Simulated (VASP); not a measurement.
# Th2Te3 (P-3m1) in VASP: notebook

Th2Te3 is run at these levels: PBEsol; tasks: single point, relaxation of shape and atoms at fixed volume.

Everything below comes from runs of VASP 6.6.1. Logs are shortened: lines on timing, memory, paths and dates and some standing lists are left out, and cuts for length are marked.

## 1. The cell of the first run

It takes space group P-3m1 (No. 164, trigonal). Conventional cell: a = 4.385 Å, b = 4.385 Å, c = 10.501 Å, α = 90.00°, β = 90.00°, γ = 120.00°. Within 4.1 Å of Th (site symmetry 3m) lie 6 Te at 3.10 to 3.14 Å. Within 4.1 Å of Te (site symmetry -3m) lie 6 Th at 3.14 Å. Te (site symmetry 3m) has 3 Th at 3.10 Å and 3 Te at 4.09 Å within 4.1 Å.

## 2. Single point, PBEsol

INCAR reads:

```
SYSTEM = Th2Te3
  ALGO = Normal
  EDIFF = 1E-6
  ENCUT = 520
  GGA = PS
  ISIF = 2
  ISMEAR = 0
  LASPH = .True.
  LCHARG = .True.
  LELF = .True.
  LREAL = .False.
  LVHAR = .True.
  LWAVE = .False.
  NBANDS = 29
  NELM = 100
  PREC = Accurate
  SIGMA = 0.05
```

KPOINTS reads:

```
k-points
0
Gamma
  8 8 4
  0 0 0
```

POSCAR reads:

```
Th2Te3
1.0
    4.3852376619      0.0000000000      0.0000000000
   -2.1926188310      3.7977272169      0.0000000000
    0.0000000000      0.0000000000     10.5007975965
Th Te
2 3
Direct
    0.3333333333      0.6666666667      0.1763392474
    0.6666666667      0.3333333333      0.8236607526
    0.0000000000      0.0000000000      0.0000000000
    0.3333333333      0.6666666667      0.6527764847
    0.6666666667      0.3333333333      0.3472235153
```

Potentials or basis: VASP PAW PBE potentials, release 64 (Th, Te).

Command:

```
$ cat potpaw_PBE.64/Th/POTCAR potpaw_PBE.64/Te/POTCAR > POTCAR
$ mpirun -np 1 vasp_std > vasp.out
```

OUTCAR:

```text
SYSTEM = Th2Te3
   EDIFF = 1E-6
   ENCUT = 520
   GGA = PS
   ISIF = 2
   ISMEAR = 0
   LASPH = .True.
   LREAL = .False.
   NELM = 100
   PREC = Accurate

 ion  position               nearest neighbor table
   1  0.333  0.667  0.176-   5 3.10   5 3.10   5 3.10   3 3.14   3 3.14   3 3.14
   2  0.667  0.333  0.824-   4 3.10   4 3.10   4 3.10   3 3.14   3 3.14   3 3.14
   3  0.000  0.000  0.000-   1 3.14   2 3.14   2 3.14   1 3.14   2 3.14   1 3.14
   4  0.333  0.667  0.653-   2 3.10   2 3.10   2 3.10
   5  0.667  0.333  0.347-   1 3.10   1 3.10   1 3.10

  LATTYP: Found a hexagonal cell.
 ALAT       =     4.3852376619
 C/A-ratio  =     2.3945789045

  Lattice vectors:

 A1 = (   4.3852376619,   0.0000000000,   0.0000000000)
 A2 = (  -2.1926188310,   3.7977272169,   0.0000000000)
 A3 = (   0.0000000000,   0.0000000000,  10.5007975965)

Analysis of symmetry for initial positions (statically):
=====================================================================
 Subroutine PRICEL returns:
 Original cell was already a primitive cell.

 Routine SETGRP: Setting up the symmetry group for a
 hexagonal supercell.

 Subroutine GETGRP returns: Found 12 space group operations
 (whereof 12 operations were pure point group operations)
 out of a pool of 24 trial point group operations.

The static configuration has the point symmetry D_3d.

Analysis of symmetry for dynamics (positions and initial velocities):
=====================================================================
 Subroutine PRICEL returns:
 Original cell was already a primitive cell.

 Routine SETGRP: Setting up the symmetry group for a
 hexagonal supercell.

 Subroutine GETGRP returns: Found 12 space group operations
 (whereof 12 operations were pure point group operations)
 out of a pool of 24 trial point group operations.

The dynamic configuration has the point symmetry D_3d.

 Subroutine INISYM returns: Found 12 space group operations
 (whereof 12 operations are pure point group operations),
 and found     1 'primitive' translations

----------------------------------------------------------------------------------------

                                     Primitive cell

  volume of cell :     174.8796

  direct lattice vectors                    reciprocal lattice vectors
     4.385237662  0.000000000  0.000000000     0.228037812  0.131657692  0.000000000
    -2.192618831  3.797727217  0.000000000     0.000000000  0.263315384  0.000000000
     0.000000000  0.000000000 10.500797596     0.000000000  0.000000000  0.095230861

  length of vectors
     4.385237662  4.385237662 10.500797596     0.263315384  0.263315384  0.095230861

  position of ions in fractional coordinates (direct lattice)
     0.333333333  0.666666667  0.176339247
     0.666666667  0.333333333  0.823660753
     0.000000000  0.000000000  0.000000000
     0.333333333  0.666666667  0.652776485
     0.666666667  0.333333333  0.347223515

  ion indices of the primitive-cell ions
   primitive index   ion index
                 1           1
                 2           2
                 3           3
                 4           4
                 5           5

----------------------------------------------------------------------------------------

 KPOINTS: k-points

Automatic generation of k-mesh.
 Grid dimensions read from file:
 generate k-points for:    8    8    4

 Generating k-lattice:

  Cartesian coordinates                     Fractional coordinates (reciprocal lattice)
     0.028504726  0.016457211  0.000000000     0.125000000 -0.000000000  0.000000000
     0.000000000  0.032914423  0.000000000     0.000000000  0.125000000  0.000000000
     0.000000000  0.000000000  0.023807715     0.000000000  0.000000000  0.250000000

  Length of vectors
     0.032914423  0.032914423  0.023807715

  Shift w.r.t. Gamma in fractional coordinates (k-lattice)
     0.000000000  0.000000000  0.000000000

 Subroutine IBZKPT returns following result:
 ===========================================

 Found     35 irreducible k-points:

 Following reciprocal coordinates:
            Coordinates               Weight
  0.000000  0.000000  0.000000      1.000000
  0.125000  0.000000  0.000000      6.000000
  0.250000  0.000000  0.000000      6.000000
  0.375000  0.000000  0.000000      6.000000
  0.500000  0.000000  0.000000      3.000000
  0.125000  0.125000  0.000000      6.000000
[... 16 lines left out ...]
 -0.125000  0.500000  0.250000     12.000000
  0.250000  0.250000  0.250000     12.000000
 [... further k-points ...]
   k-points           NKPTS =     35   k-points in BZ     NKDIM =     35   number of bands    NBANDS=     29
   number of dos      NEDOS =    301   number of ions     NIONS =      5
   total plane-waves  NPLWV = 103680
   dimension x,y,z NGX =    36 NGY =   36 NGZ =   80
   dimension x,y,z NGXF=    72 NGYF=   72 NGZF=  160
   ions per type =               2   3
   NGX,Y,Z   is equivalent  to a cutoff of  13.65, 13.65, 12.67 a.u.
   NGXF,Y,Z  is equivalent  to a cutoff of  27.30, 27.30, 25.33 a.u.
 SYSTEM =  Th2Te3
   PREC   = accura    normal or accurate (medium, high low for compatibility)
   ISTART =      0    job   : 0-new  1-cont  2-samecut
   ICHARG =      2    charge: 1-file 2-atom 10-const
   ISPIN  =      1    spin polarized calculation?
   LNONCOLLINEAR =      F non collinear calculations
   LSORBIT =      F    spin-orbit coupling
   LASPH  =      T    aspherical Exc in radial PAW
   ENCUT  =  520.0 eV  38.22 Ry    6.18 a.u.   8.15  8.15 19.52*2*pi/ulx,y,z
   NELM   =    100;   NELMIN=  2; NELMDL= -5     # of ELM steps
   EDIFF  = 0.1E-05   stopping-criterion for ELM
   LREAL  =      F    real-space projection
   EDIFFG = 0.1E-04   stopping-criterion for IOM
   NSW    =      0    number of steps for IOM
   IBRION =     -1    ionic relax: 0-MD 1-quasi-New 2-CG
   NFREE  =      0    steps in history (QN), initial steepest desc. (CG)
   ISIF   =      2    stress and relaxation
   ISYM   =      2    0-nonsym 1-usesym 2-fastsym
   POTIM  = 0.5000    time-step for ionic-motion
   TEBEG  =    0.0;   TEEND  =   0.0 temperature during run
   PSTRESS=    0.0 pullay stress
   NELECT =      42.0000    total number of electrons
   NUPDOWN=      -1.0000    fix difference up-down
   EMIN   =  10.00;   EMAX   =-10.00  energy-range for DOS
[... 5 lines left out ...]
     AMIX     =   0.40;   BMIX     =  1.00
     AMIX_MAG =   1.60;   BMIX_MAG =  1.00
  volume/ion in A,a.u.               =      34.98       236.03
  Fermi-wavevector in a.u.,A,eV,Ry     =   1.017603  1.922990 14.089037  1.035515
  Thomas-Fermi vector in A             =   2.151013
   LORBIT       =      0    0 simple, 1 ext, 2 COOP (PROOUT), +10 PAW based schemes
   GGA     = PS    functional components
   LHFCALC =     F    Hartree Fock is set to
   AEXX    =    0.0000 exact exchange contribution
   IVDW    =     0    specifies the selected vdW correction
   LEPSILON=     F    determine dielectric tensor
   LRPA    =     F    only Hartree local field effects (RPA)
 non-spin polarized calculation
 Gauss-broadening in eV      SIGMA  =   0.05
  energy-cutoff  :      520.00
  volume of cell :      174.88
 maximum number of plane-waves:      4726
 NGX is ok and might be reduce to    36
   NGX = 17   NGY = 17   NGZ = 39

 number of electron      42.0000002 magnetization

 Free energy of the ion-electron system (eV)
  ---------------------------------------------------
  ext. energy  EPLUGINS =         0.00000000
  ---------------------------------------------------
  free energy    TOTEN  =       -32.13528983 eV

  energy without entropy =      -32.13244837  energy(sigma->0) =      -32.13386910

 E-fermi :   6.2119     XC(G=0):  -9.5583

 val. band max:        6.2002893325   @ k =   0.3750   0.2500   0.2500
 cond. band min:       6.2502960743   @ k =   0.2500   0.2500   0.5000
 fundamental gap:      0.0500067417
 Fermi energy:         6.2119208472

 k-point     1 :       0.0000    0.0000    0.0000
  band No.  band energies     occupation
      1     -33.9552      2.00000
      2     -33.9482      2.00000
      3     -12.2913      2.00000
      4     -11.9614      2.00000
      5     -11.7868      2.00000
      6     -11.7868      2.00000
[... 21 lines left out ...]
     28       7.6781      0.00000
     29       7.7692      0.00000

 k-point     2 :       0.1250    0.0000    0.0000
  band No.  band energies     occupation
      1     -33.9532      2.00000
      2     -33.9465      2.00000
      3     -12.2604      2.00000
      4     -11.9629      2.00000
      5     -11.8636      2.00000
      6     -11.8385      2.00000
[... 21 lines left out ...]
     28       7.6767      0.00000
     29       7.6807      0.00000

 k-point     3 :       0.2500    0.0000    0.0000
  band No.  band energies     occupation
      1     -33.9480      2.00000
      2     -33.9426      2.00000
      3     -12.2043      2.00000
      4     -12.0592      2.00000
      5     -11.9995      2.00000
      6     -11.8934      2.00000
[... 21 lines left out ...]
     28       7.7311      0.00000
     29       7.8524      0.00000

 k-point     4 :       0.3750    0.0000    0.0000
  band No.  band energies     occupation
      1     -33.9427      2.00000
      2     -33.9390      2.00000
      3     -12.2909      2.00000
      4     -12.1534      2.00000
      5     -12.0291      2.00000
      6     -11.8928      2.00000
[... 597 lines left out ...]
     28       7.8787      0.00000
     29       7.8983      0.00000

 k-point    23 :      -0.1250    0.5000    0.2500
  band No.  band energies     occupation
      1     -33.9403      2.00000
      2     -33.9377      2.00000
      3     -12.3098      2.00000
      4     -12.1784      2.00000
      5     -11.9889      2.00000
      6     -11.9581      2.00000
[... 21 lines left out ...]
     28       7.8710      0.00000
     29       7.9302      0.00000

 k-point    24 :       0.2500    0.2500    0.2500
  band No.  band energies     occupation
      1     -33.9402      2.00000
      2     -33.9377      2.00000
      3     -12.2426      2.00000
      4     -12.1579      2.00000
      5     -12.0065      2.00000
      6     -11.9728      2.00000
[... 21 lines left out ...]
     28       7.8513      0.00000
     29       7.9089      0.00000

 [... further k-points ...]

------------------------ aborting loop because EDIFF is reached ----------------------------------------

  FORCE on cell =-STRESS in cart. coord.  units (eV):
  Direction    XX          YY          ZZ          XY          YZ          ZX
  --------------------------------------------------------------------------------------
  -------------------------------------------------------------------------------------
  Total        0.1963217      0.1963217      0.2086185     -0.0000000     -0.0000000      0.0000000
  in kB        1.7986211      1.7986211      1.9112792     -0.0000000     -0.0000000      0.0000000
  external PRESSURE =       1.8361738 kB  Pullay stress =       0.0000000 kB

 VOLUME and BASIS-vectors are now :
 -----------------------------------------------------------------------------
  energy-cutoff  :      520.00
  volume of cell :      174.88
      direct lattice vectors                 reciprocal lattice vectors
     4.385237662  0.000000000  0.000000000     0.228037812  0.131657692  0.000000000
    -2.192618831  3.797727217  0.000000000     0.000000000  0.263315384  0.000000000
     0.000000000  0.000000000 10.500797596     0.000000000  0.000000000  0.095230861

 POSITION                                       TOTAL-FORCE (eV/Angst)
 -----------------------------------------------------------------------------------
     -0.00000      2.53182      1.85170         0.000000     -0.000000     -0.027353
      2.19262      1.26591      8.64909        -0.000000      0.000000      0.027353
      0.00000      0.00000      0.00000        -0.000000      0.000000      0.000000
     -0.00000      2.53182      6.85467        -0.000000     -0.000000     -0.035409
      2.19262      1.26591      3.64612        -0.000000      0.000000      0.035409
 -----------------------------------------------------------------------------------
    total drift:                                0.000000     -0.000000      0.000000

  FREE ENERGIE OF THE ION-ELECTRON SYSTEM (eV)
  ---------------------------------------------------
  free  energy   TOTEN  =       -32.1352898317 eV

  energy  without entropy=      -32.1324483710  energy(sigma->0) =      -32.13386910
```

Wall time 1.7 min (1 thread of Intel Xeon 6975P-C (Granite Rapids), shared host); peak memory 0.42 GiB.

Results:

```yaml
Free_energy: -32.1353 eV
Pressure: 0.2 GPa
Largest_force: 0.035 eV/Å
Band_gap_on_the_k_mesh: zero (bands 21 and 22 overlap by 0.29 eV)
```

Forces in eV/Å, atoms in the order of the input:
```
Th   0.000  0.000 -0.027
Th   0.000  0.000  0.027
Te   0.000  0.000  0.000
Te   0.000  0.000 -0.035
Te   0.000  0.000  0.035
```

Caveat: the PAW data sets were made with another functional, which shifts forces and pressure a little; spin-orbit coupling is left out, which moves the levels of the heavy elements; this functional lacks dispersion, which binds layers or chains, so the pressure and a relaxed spacing across them are unreliable.

## 3. Relaxation of shape and atoms at fixed volume, PBEsol

INCAR reads:

```
ALGO = Normal
EDIFF = 1E-6
EDIFFG = -0.01
ENCUT = 600
GGA = PS
IBRION = 2
ISIF = 4
ISMEAR = 0
LASPH = True
LCHARG = False
LREAL = False
LWAVE = False
NELM = 100
NSW = 60
PREC = Accurate
SIGMA = 0.05
```

KPOINTS reads:

```
k-points
0
Gamma
  8 8 4
```

POSCAR reads:

```
Th2Te3
1.0
    4.3583895258      0.0000000000      0.0000000000
   -2.1791947629      3.7744760489      0.0000000000
    0.0000000000      0.0000000000     10.6305680961
Th Te
2 3
Direct
    0.3333333333      0.6666666667      0.1781667143
    0.6666666667      0.3333333333      0.8218332857
    0.0000000000      0.0000000000      0.0000000000
    0.3333333333      0.6666666667      0.6524955611
    0.6666666667      0.3333333333      0.3475044389
```

Potentials or basis: VASP PAW PBE potentials, release 64 (Th, Te).

Command:

```
$ cat potpaw_PBE.64/Th/POTCAR potpaw_PBE.64/Te/POTCAR > POTCAR
$ mpirun -np 1 vasp_std > vasp.out
```

Wall time 5.4 min (1 thread of Intel Xeon 6975P-C (Granite Rapids), shared host); peak memory 0.46 GiB.

Results (log left out):

- Free energy: -32.1356 eV
- Energy gained by relaxing: 1.7 meV/atom
- Ionic steps: 6
- Pressure after relaxing: 0.1 GPa
- Largest force after relaxing: 0.009 eV/Å
- Band gap on the k mesh: zero (bands 21 and 22 overlap by 0.30 eV)

Forces on the atoms (eV/Å):
```
Th   0.000  0.000 -0.005
Th   0.000  0.000  0.005
Te   0.000  0.000  0.000
Te   0.000  0.000 -0.009
Te   0.000  0.000  0.009
```

The path:
```
step  energy change (eV)  largest force (eV/Å)  pressure (GPa)  volume (Å³)
   1              0.0000                0.2448            0.18       174.88
   2             -0.0061                0.0768            0.06       174.88
   3             -0.0071                0.0536           -0.01       174.88
   4             -0.0071                0.0485            0.00       174.88
   5             -0.0079                0.0302            0.03       174.88
   6             -0.0083                0.0090            0.10       174.88
```

Final structure:
```
CELL_PARAMETERS angstrom
4.38902 0.00000 0.00000
-2.19451 3.80101 0.00000
0.00000 0.00000 10.48269
ATOMIC_POSITIONS crystal
Th 0.33333 0.66667 0.17640
Th 0.66667 0.33333 0.82360
Te 0.00000 0.00000 0.00000
Te 0.33333 0.66667 0.65230
Te 0.66667 0.33333 0.34770
```

Levels at points of the mesh, in eV from the Fermi level:
```tsv
k point	band 19	band 20	band 21	band 22	band 23	band 24
(0.00, 0.00, 0.00)	-1.53	-1.47	-0.13	0.21	0.21	1.01
(0.50, 0.00, 0.00)	-1.96	-1.95	-1.04	1.04	1.09	1.30
(0.00, 0.00, 0.50)	-1.67	-1.67	-0.08	0.23	0.23	0.91
(0.50, 0.00, 0.50)	-1.66	-1.63	-0.80	0.51	1.00	1.30
```

Caveat: the PAW data sets were made with another functional, which shifts forces and pressure a little; spin-orbit coupling is left out, which moves the levels of the heavy elements; this functional lacks dispersion, which binds layers or chains, so the pressure and a relaxed spacing across them are unreliable.

## 4. Single point, PBEsol

This run uses another cell than the first one, of 37.89 Å³/atom.

INCAR reads:

```
SYSTEM = Th2Te3
ALGO     = Normal         ! electronic algorithm
EDIFF    = 1E-6           ! SCF threshold, eV
ENCUT    = 520            ! plane-wave cutoff, eV
GGA      = PS             ! functional
ISIF     = 2              ! what is computed and relaxed
ISMEAR   = 0              ! smearing method
LASPH    = .TRUE.         ! aspherical terms in the spheres
LCHARG   = .TRUE.         ! write CHGCAR
LELF     = .TRUE.         ! ELF
LREAL    = .FALSE.        ! projectors in reciprocal space
LVHAR    = .TRUE.       
LWAVE    = .FALSE.        ! write WAVECAR
NBANDS   = 29             ! bands
NELM     = 100            ! most SCF steps
PREC     = Accurate       ! precision mode
SIGMA    = 0.05           ! smearing width, eV
```

KPOINTS reads:

```
k-points
0
G
  4 4 4
  0 0 0
```

POSCAR reads:

```
Th2Te3
1.0
    5.1973903752      0.0000000000      0.0000000000
   -2.5986951876      4.5010720983      0.0000000000
    0.0000000000      0.0000000000      8.0983208081
Th Te
2 3
Direct
    0.3333333333      0.6666666667      0.2467000000
    0.6666666667      0.3333333333      0.7533000000
    0.0000000000      0.0000000000      0.0000000000
    0.3333333333      0.6666666667      0.6470000000
    0.6666666667      0.3333333333      0.3530000000
```

Command:

```
$ cat potpaw_PBE.64/Th/POTCAR potpaw_PBE.64/Te/POTCAR > POTCAR
$ mpirun -np 1 vasp_std > vasp.out
```

It took 64 s on 1 thread of Intel Xeon 6975P-C (Granite Rapids), shared host; peak memory 0.34 GiB.

It converged, with:

```
Free energy            : -30.6490 eV
Pressure               : -5.2 GPa
Largest force          : 0.743 eV/Å
Band gap on the k mesh : zero (bands 21 and 22 overlap by 0.53 eV)
```

Forces in eV/Å, atoms in the order of the input:
```
Th   0.000  0.000 -0.743
Th   0.000  0.000  0.743
Te   0.000  0.000  0.000
Te   0.000  0.000 -0.045
Te   0.000  0.000  0.045
```

Stress tensor (GPa, compression positive):
```
-4.68  0.00  0.00
 0.00 -4.68  0.00
 0.00  0.00 -6.28
```

Levels at points of the mesh, in eV from the Fermi level:
| k point | band 19 | band 20 | band 21 | band 22 | band 23 | band 24 |
| --- | --- | --- | --- | --- | --- | --- |
| (0.00, 0.00, 0.00) | -2.35 | -1.74 | -0.45 | -0.45 | -0.24 | 0.45 |
| (0.50, 0.00, 0.00) | -2.71 | -2.25 | -0.70 | 0.15 | 0.40 | 0.55 |
| (0.00, 0.00, 0.50) | -2.51 | -2.51 | -0.02 | -0.02 | 0.28 | 0.28 |
| (0.50, 0.00, 0.50) | -2.67 | -2.12 | 0.01 | 0.02 | 0.29 | 0.55 |

Caveat: the cell stands under tension; the PAW data sets were made with another functional, which shifts forces and pressure a little; spin-orbit coupling is left out, which moves the levels of the heavy elements.

## 5. Summary

| task | cell | k mesh | cutoff (eV) | gap on the mesh (eV) | pressure (GPa) | largest force (eV/Å) |
| --- | --- | --- | --- | --- | --- | --- |
| single point | a = 4.385, b = 4.385, c = 10.501 Å, angles 90.0, 90.0, 120.0°, 5 atoms, atomic positions A | 8 × 8 × 4 | 520 | none | 0.2 | 0.04 |
| relaxation of shape and atoms at fixed volume | relaxed from a = 4.358, b = 4.358, c = 10.631 Å, angles 90.0, 90.0, 120.0°, 5 atoms, atomic positions B | 8 × 8 × 4 | 600 | none | 0.1 | 0.01 |
| single point | a = 5.197, b = 5.197, c = 8.098 Å, angles 90.0, 90.0, 120.0°, 5 atoms, atomic positions C | 4 × 4 × 4 | 520 | none | -5.2 | 0.74 |

Alike in all rows: level PBEsol; potentials or basis VASP PAW PBE potentials, release 64 (Th, Te); no spin polarisation; smearing gaussian 0.05 eV.

Caveats: the PAW data sets were made with another functional, which shifts forces and pressure a little; spin-orbit coupling is left out, which moves the levels of the heavy elements; this functional lacks dispersion, which binds layers or chains, so the pressure and a relaxed spacing across them are unreliable (at least some runs); the cell stands under tension (at least some runs).

Total energies depend on the potentials used, so only differences within one code and one set of settings carry meaning.

The gap in the log of VASP goes by the Fermi energy; the results here count the filled bands.